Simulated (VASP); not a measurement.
# Si16NO30 (a cell with a defect) in VASP: single point with PBE

Aim: the single point of Si16NO30 (a cell with a defect) with PBE.

Program: VASP 6.6.1. These are calculated values, not measurements. Logs are shortened: lines on timing, memory, paths and dates and some standing lists are left out, and cuts for length are marked.

### 1 The cell of the first run

The cell holds a defect, 47 atoms: a = 8.691 Å, b = 8.691 Å, c = 7.050 Å, α = 89.29°, β = 89.29°, γ = 89.99°.

### 2 Single point, PBE, collinear spin, ferromagnetic start

The input, INCAR:

```
  PREC = Accurate
  ENCUT = 520
  EDIFF = 1E-6
  ISMEAR = 0
  SIGMA = 0.05
  LREAL = Auto
  LASPH = T
  NELM = 200
  ALGO = Normal
  ISIF = 2
  LWAVE = F
  LCHARG = F
  ISPIN = 2
  MAGMOM = 0 0 0 0 0 0 0 0 0 0 0 0 0 0 0 0 0 0 0 0 0 0 0 0 0 0 0 0 0 0 0 0 0 0 0 0 0 0 0 0 0 0 0 0 0 0 0.37
  LORBIT = 11
  GGA = PE
  NBANDS = 158
  GGA_COMPAT = F
```

The input, KPOINTS:

```
regular mesh
0
Gamma
  1 1 2
```

The input, POSCAR:

```
Si16NO30
1.0
    0.1074490000      6.1453500000      6.1453170000
    0.1074490000     -6.1453500000      6.1453170000
    7.0500000000      0.0000000000      0.0000000000
Si O N
16 30 1
Direct
    0.1800562109      0.9069449967      0.6510962847
    0.3607435125      0.0722712530      0.1029249640
    0.3165407609      0.6086142799      0.8568306406
    0.1423472681      0.4203179288      0.3976422961
    0.3706325277      0.1811165522      0.5168612926
    0.5674025815      0.3995097845      0.7347471253
    0.1378918149      0.3145112100      0.9844019500
    0.9482622254      0.0982102349      0.7348344086
    0.6731933406      0.3992828229      0.1445227672
    0.8590964409      0.5841158458      0.6064740827
    0.8164097579      0.1051553949      0.3444218079
    0.6520235395      0.9151665664      0.8990829773
    0.8684827565      0.6774298466      0.0212025868
    0.0656204004      0.8936381700      0.2452213654
    0.6320401523      0.8194620241      0.4903539777
    0.4274800779      0.6147455713      0.2674336023
    0.7357166229      0.2429920426      0.2336796784
    0.5125023847      0.0044631355      0.0011936981
    0.0168201072      0.7374806066      0.1342159068
    0.4780613065      0.7674000749      0.3801413362
    0.5745169726      0.3574507355      0.9589760286
    0.4094638895      0.1610287312      0.2936824310
    0.9050558970      0.1710885883      0.5285268583
    0.0909566497      0.3300959990      0.2076379169
    0.3299130589      0.0165491333      0.6169926218
    0.2327700412      0.9413243139      0.1524784022
    0.1812741310      0.4842288854      0.9032664349
    0.2626927719      0.5570598950      0.3466936731
    0.2835723680      0.1983394683      0.9595410007
    0.2227358967      0.2949936200      0.5399987917
    0.4372151322      0.5332311443      0.7042090097
    0.2383363088      0.7638131328      0.7772404319
    0.0006088768      0.5000520330      0.5041473030
    0.5214023085      0.2468651381      0.6197139619
    0.9967758482      0.2431484714      0.8658782088
    0.9115797594      0.6747644438      0.7956782839
    0.4117593954      0.6549281327      0.0436644669
    0.5895776216      0.8247684569      0.7156053799
    0.8209901648      0.5068275865      0.0941277036
    0.7365960610      0.4514808112      0.6670485572
    0.6817785053      0.9871552536      0.4118481896
    0.7912948843      0.0279224157      0.8281839603
    0.7735460651      0.6998448113      0.4582708686
    0.5573613616      0.4816283277      0.2956243400
    0.7210986291      0.7916518116      0.0515999259
    0.9387480677      0.0271846905      0.1975480129
    0.0645421778      0.8610496184      0.4801329202
```

Potentials or basis: VASP PAW PBE potentials, release 64 (Si, O, N).

On the command line:

```bash
> cat potpaw_PBE.64/Si/POTCAR potpaw_PBE.64/O/POTCAR potpaw_PBE.64/N/POTCAR > POTCAR
> mpirun -np 1 vasp_std > vasp.out
```

OUTCAR:

```text
PREC = Accurate
   ENCUT = 520
   EDIFF = 1E-6
   ISMEAR = 0
   LREAL = Auto
   LASPH = T
   NELM = 200
   ISIF = 2
   ISPIN = 2
   LORBIT = 11
   GGA = PE

 ion  position               nearest neighbor table
   1  0.180  0.907  0.651-  32 1.61  25 1.63  47 1.63   8 2.68   5 3.04  14 3.04
   2  0.361  0.072  0.103-  18 1.61  22 1.62  26 1.62  29 1.63   7 2.98   5 3.08  14 3.15
   3  0.317  0.609  0.857-  32 1.61  37 1.62  27 1.62  31 1.64   6 2.96  16 3.06   7 3.11
   4  0.142  0.420  0.398-  33 1.60  28 1.62  24 1.63  30 1.63   5 2.99   7 3.07  16 3.12
   5  0.371  0.181  0.517-  34 1.61  22 1.62  25 1.62  30 1.63   4 2.99   6 3.00   1 3.04   2 3.08
[... 47 lines left out ...]
  46  0.939  0.027  0.198-  11 1.63  14 1.64
  47  0.065  0.861  0.480-   1 1.63  14 1.68

  LATTYP: Found a base centered monoclinic cell.
 ALAT       =    12.2925125695
 B/A-ratio  =     0.9998525469
 C/A-ratio  =     0.5735198528
 COS(beta)  =    -0.0174820240

  Lattice vectors:

 A1 = (  -0.1074490000,  -6.1453500000,  -6.1453170000)
 A2 = (  -0.1074490000,   6.1453500000,  -6.1453170000)
 A3 = (   7.0500000000,   0.0000000000,   0.0000000000)

Analysis of symmetry for initial positions (statically):
=====================================================================
 Subroutine PRICEL returns:
 Original cell was already a primitive cell.

 Routine SETGRP: Setting up the symmetry group for a
 base centered monoclinic supercell.

 Subroutine GETGRP returns: Found  1 space group operations
 (whereof  1 operations were pure point group operations)
 out of a pool of  4 trial point group operations.

The static configuration has the point symmetry C_1 .

Analysis of symmetry for dynamics (positions and initial velocities):
=====================================================================
 Subroutine PRICEL returns:
 Original cell was already a primitive cell.

 Routine SETGRP: Setting up the symmetry group for a
 base centered monoclinic supercell.

 Subroutine GETGRP returns: Found  1 space group operations
 (whereof  1 operations were pure point group operations)
 out of a pool of  4 trial point group operations.

The dynamic configuration has the point symmetry C_1 .

Analysis of structural, dynamic, and magnetic symmetry:
=====================================================================
 Subroutine PRICEL returns:
 Original cell was already a primitive cell.

 Routine SETGRP: Setting up the symmetry group for a
 base centered monoclinic supercell.

 Subroutine GETGRP returns: Found  1 space group operations
 (whereof  1 operations were pure point group operations)
 out of a pool of  4 trial point group operations.

The overall configuration has the point symmetry C_1 .

 Subroutine INISYM returns: Found  1 space group operations
 (whereof  1 operations are pure point group operations),
 and found     1 'primitive' translations

----------------------------------------------------------------------------------------

                                     Primitive cell

  volume of cell :     532.4882

  direct lattice vectors                    reciprocal lattice vectors
     0.107449000  6.145350000  6.145317000     0.000000000  0.081362331  0.081362768
     0.107449000 -6.145350000  6.145317000     0.000000000 -0.081362331  0.081362768
     7.050000000  0.000000000  0.000000000     0.141843972  0.000000000 -0.002480099

  length of vectors
     8.691478179  8.691478179  7.050000000     0.115064021  0.115064021  0.141865652

  position of ions in fractional coordinates (direct lattice)
     0.180056211  0.906944997  0.651096285
     0.360743513  0.072271253  0.102924964
     0.316540761  0.608614280  0.856830641
     0.142347268  0.420317929  0.397642296
     0.370632528  0.181116552  0.516861293
     0.567402581  0.399509784  0.734747125
[... 39 lines left out ...]
     0.938748068  0.027184691  0.197548013
     0.064542178  0.861049618  0.480132920

  ion indices of the primitive-cell ions
   primitive index   ion index
                 1           1
                 2           2
                 3           3
                 4           4
                 5           5
                 6           6
[... 74 lines left out ...]
   total plane-waves  NPLWV = 264600
   dimension x,y,z NGX =    70 NGY =   70 NGZ =   54
   dimension x,y,z NGXF=   140 NGYF=  140 NGZF=  108
   ions per type =              16  30   1
   NGX,Y,Z   is equivalent  to a cutoff of  13.39, 13.39, 12.73 a.u.
   NGXF,Y,Z  is equivalent  to a cutoff of  26.78, 26.78, 25.47 a.u.
 SYSTEM =  unknown system
   PREC   = accura    normal or accurate (medium, high low for compatibility)
   ISTART =      0    job   : 0-new  1-cont  2-samecut
   ICHARG =      2    charge: 1-file 2-atom 10-const
   ISPIN  =      2    spin polarized calculation?
   LNONCOLLINEAR =      F non collinear calculations
   LSORBIT =      F    spin-orbit coupling
   LASPH  =      T    aspherical Exc in radial PAW
   ENCUT  =  520.0 eV  38.22 Ry    6.18 a.u.  16.16 16.16 13.11*2*pi/ulx,y,z
   NELM   =    200;   NELMIN=  2; NELMDL= -5     # of ELM steps
   EDIFF  = 0.1E-05   stopping-criterion for ELM
   LREAL  =      T    real-space projection
   EDIFFG = 0.1E-04   stopping-criterion for IOM
   NSW    =      0    number of steps for IOM
   IBRION =     -1    ionic relax: 0-MD 1-quasi-New 2-CG
   NFREE  =      0    steps in history (QN), initial steepest desc. (CG)
   ISIF   =      2    stress and relaxation
   ISYM   =      2    0-nonsym 1-usesym 2-fastsym
   POTIM  = 0.5000    time-step for ionic-motion
   TEBEG  =    0.0;   TEEND  =   0.0 temperature during run
   PSTRESS=    0.0 pullay stress
   NELECT =     249.0000    total number of electrons
   NUPDOWN=      -1.0000    fix difference up-down
   EMIN   =  10.00;   EMAX   =-10.00  energy-range for DOS
   EFERMI =   0.00;   METHOD = LEGACY
   ISMEAR =     0;   SIGMA  =   0.05  broadening in eV -4-tet -1-fermi 0-gaus
   EFERMI_NEDOS =   21; number of points for ismear=-14 and -15
   IALGO  =     38    algorithm
   IMIX   =      4    mixing-type and parameters
     AMIX     =   0.40;   BMIX     =  1.00
     AMIX_MAG =   1.60;   BMIX_MAG =  1.00
  volume/ion in A,a.u.               =      11.33        76.46
  Fermi-wavevector in a.u.,A,eV,Ry     =   1.270685  2.401247 21.968519  1.614641
  Thomas-Fermi vector in A             =   2.403659
   LORBIT       =     11    0 simple, 1 ext, 2 COOP (PROOUT), +10 PAW based schemes
   GGA     = PE    functional components
   LHFCALC =     F    Hartree Fock is set to
   AEXX    =    0.0000 exact exchange contribution
   IVDW    =     0    specifies the selected vdW correction
   LEPSILON=     F    determine dielectric tensor
   LRPA    =     F    only Hartree local field effects (RPA)
 spin polarized calculation
 Gauss-broadening in eV      SIGMA  =   0.05
  energy-cutoff  :      520.00
  volume of cell :      532.49
 maximum number of plane-waves:     14334
 NGX is ok and might be reduce to    70

 number of electron     248.9999991 magnetization       1.0000942

 Free energy of the ion-electron system (eV)
  ---------------------------------------------------
  ext. energy  EPLUGINS =         0.00000000
  ---------------------------------------------------
  free energy    TOTEN  =      -365.23198946 eV

  energy without entropy =     -365.23198946  energy(sigma->0) =     -365.23198946

 E-fermi :   3.8565     XC(G=0):  -9.9477

 val. band max:        3.5331450181   @ k =  -0.0000  -0.0000   0.5000
 cond. band min:       4.4659012633   @ k =   0.0000   0.0000   0.0000
 fundamental gap:      0.9327562452
 Fermi energy:         3.8564735954

 spin component 1

 k-point     1 :       0.0000    0.0000    0.0000
  band No.  band energies     occupation
      1     -17.2348      1.00000
      2     -16.7257      1.00000
      3     -16.6275      1.00000
      4     -16.4232      1.00000
      5     -16.3795      1.00000
      6     -16.3676      1.00000
[... 267 lines left out ...]
    135      11.2490      0.00000
    136      11.2855      0.00000
 Fermi energy:         3.8564735954

 spin component 2

 k-point     1 :       0.0000    0.0000    0.0000
  band No.  band energies     occupation
      1     -17.2290      1.00000
      2     -16.7202      1.00000
      3     -16.6180      1.00000
      4     -16.4155      1.00000
      5     -16.3736      1.00000
      6     -16.3618      1.00000
[... 267 lines left out ...]
    135      11.2578      0.00000
    136      11.3042      0.00000
 [bands above 136 left out]

------------------------ aborting loop because EDIFF is reached ----------------------------------------

  FORCE on cell =-STRESS in cart. coord.  units (eV):
  Direction    XX          YY          ZZ          XY          YZ          ZX
  --------------------------------------------------------------------------------------
  -------------------------------------------------------------------------------------
  Total       21.7821676     16.9823353     21.1249439      5.2876736     -2.1331041      2.2222244
  in kB       65.5392779     51.0973019     63.5617903     15.9098174     -6.4181906      6.6863403
  external PRESSURE =      60.0661234 kB  Pullay stress =       0.0000000 kB

 VOLUME and BASIS-vectors are now :
 -----------------------------------------------------------------------------
  energy-cutoff  :      520.00
  volume of cell :      532.49
      direct lattice vectors                 reciprocal lattice vectors
     0.107449000  6.145350000  6.145317000     0.000000000  0.081362331  0.081362768
     0.107449000 -6.145350000  6.145317000     0.000000000 -0.081362331  0.081362768
     7.050000000  0.000000000  0.000000000     0.141843972  0.000000000 -0.002480099

 POSITION                                       TOTAL-FORCE (eV/Angst)
 -----------------------------------------------------------------------------------
      4.70703     -4.46699      6.67997         0.208718     -0.257119     -0.085225
      0.77215      1.77276      2.66101        -0.040733      0.060427      0.054046
      6.14006     -1.79489      5.68537        -0.028536     -0.120045      0.039114
      2.86384     -1.70823      3.45776         0.033368     -0.069101     -0.001227
      3.70316      1.16464      3.39067         0.035014      0.029414     -0.002154
      5.28386      1.03176      5.94198        -0.016060      0.037997     -0.020015
[... 39 lines left out ...]
      1.49650      5.60188      5.93596         0.008000      0.047182      0.016972
      3.48439     -4.89482      5.68806        -0.116325      0.222700     -0.138982
 -----------------------------------------------------------------------------------
    total drift:                                0.001147      0.001642     -0.002423

  FREE ENERGIE OF THE ION-ELECTRON SYSTEM (eV)
  ---------------------------------------------------
  free  energy   TOTEN  =      -365.2319894648 eV

  energy  without entropy=     -365.2319894648  energy(sigma->0) =     -365.23198946

 total charge

# of ion       s       p       d       tot
------------------------------------------
    1        0.674   0.977   0.000   1.651
    2        0.639   0.990   0.000   1.628
    3        0.640   0.987   0.000   1.627
    4        0.639   0.993   0.000   1.632
    5        0.649   1.001   0.000   1.650
    6        0.648   1.004   0.000   1.652
[... 39 lines left out ...]
   46        1.558   3.672   0.000   5.230
   47        1.262   2.586   0.000   3.848
--------------------------------------------------
tot         58.181 129.272   0.000 187.453

 magnetization (x)

# of ion       s       p       d       tot
------------------------------------------
    1        0.009   0.013   0.000   0.022
    2        0.000   0.000   0.000   0.000
    3        0.001   0.001   0.000   0.002
    4        0.000   0.000   0.000   0.000
    5        0.000   0.000   0.000   0.000
    6        0.000   0.000   0.000   0.000
[... 39 lines left out ...]
   46        0.000   0.011   0.000   0.011
   47        0.013   0.287   0.000   0.300
--------------------------------------------------
tot          0.073   0.490   0.000   0.563
```

Wall time 16 min (1 thread of Intel Xeon 8259CL, shared host); peak memory 0.89 GiB.

What came out:

| Quantity | Value |
| --- | --- |
| Free energy | -365.2320 eV |
| Pressure | 6.0 GPa |
| Largest force | 0.342 eV/Å |
| Band gap on the k mesh | 0.93 eV |
| Net moment | 1.00 μB per cell |
| Site moments | Si +0.02, +0.00, +0.09 (each value once); O +0.00, +0.01, +0.02, -0.00, +0.04 (each value once); N +0.30 μB |
| Valence electrons inside the program's atomic spheres | Si 1.65, 1.63, 1.64, 1.58, 1.66 (each value once); O 5.29, 5.26, 5.24, 5.25, 5.23, 5.28 (each value once); N 3.85 |

Forces on the atoms (eV/Å):
```
Si   0.209 -0.257 -0.085
Si  -0.041  0.060  0.054
Si  -0.029 -0.120  0.039
Si   0.033 -0.069 -0.001
Si   0.035  0.029 -0.002
Si  -0.016  0.038 -0.020
Si  -0.012 -0.056  0.018
Si   0.077  0.059  0.036
Si   0.047  0.080 -0.037
Si  -0.067  0.058 -0.017
Si  -0.005 -0.040  0.027
Si   0.026 -0.061  0.019
Si  -0.014  0.046 -0.014
Si  -0.058  0.113 -0.010
Si  -0.034 -0.063 -0.017
Si   0.013 -0.049  0.021
O    0.071  0.021  0.055
O   -0.004 -0.004  0.034
O   -0.099  0.014  0.018
O   -0.030  0.004  0.021
O    0.007  0.029 -0.002
O    0.021 -0.006 -0.026
O   -0.007  0.130  0.006
O    0.003  0.010  0.030
O    0.003 -0.107 -0.058
O   -0.054 -0.001  0.004
O    0.005 -0.007  0.027
O   -0.009 -0.007  0.014
O    0.007 -0.011  0.022
O    0.010 -0.021  0.030
O    0.013 -0.011  0.012
O    0.044 -0.069  0.016
O   -0.020 -0.010 -0.023
O    0.018 -0.022 -0.016
O    0.043  0.007  0.026
O   -0.037 -0.034 -0.033
O   -0.003  0.011  0.004
O   -0.019 -0.013  0.023
O   -0.018 -0.015 -0.013
O   -0.008 -0.011 -0.017
O    0.008  0.033  0.030
O    0.031  0.061 -0.008
O   -0.029 -0.010 -0.037
O   -0.005 -0.008 -0.015
O    0.003  0.008 -0.013
O    0.008  0.047  0.017
N   -0.116  0.223 -0.139
```

Stress tensor (GPa, compression positive):
```
 6.55  1.59  0.67
 1.59  5.11 -0.64
 0.67 -0.64  6.36
```

Levels at points of the mesh, in eV from the valence-band top:
Spin up:
| k point | band 122 | band 123 | band 124 | band 125 | band 126 | band 127 | band 128 | band 129 |
| --- | --- | --- | --- | --- | --- | --- | --- | --- |
| (0.00, 0.00, 0.00) | -1.38 | -1.13 | -0.57 | -0.06 | 4.96 | 5.06 | 5.86 | 6.82 |
| (0.00, 0.00, 0.50) | -1.41 | -1.11 | -0.60 | 0.00 | 5.05 | 5.59 | 6.21 | 6.23 |
Spin down:
| k point | band 120 | band 121 | band 122 | band 123 | band 124 | band 125 | band 126 | band 127 | band 128 | band 129 |
| --- | --- | --- | --- | --- | --- | --- | --- | --- | --- | --- |
| (0.00, 0.00, 0.00) | -1.45 | -1.41 | -1.37 | -0.68 | -0.38 | 0.93 | 5.00 | 5.47 | 6.14 | 7.01 |
| (0.00, 0.00, 0.50) | -1.50 | -1.47 | -1.41 | -0.67 | -0.40 | 0.99 | 5.45 | 5.73 | 6.23 | 6.43 |

Caveat: the k points lie up to 0.72 Å⁻¹ apart.
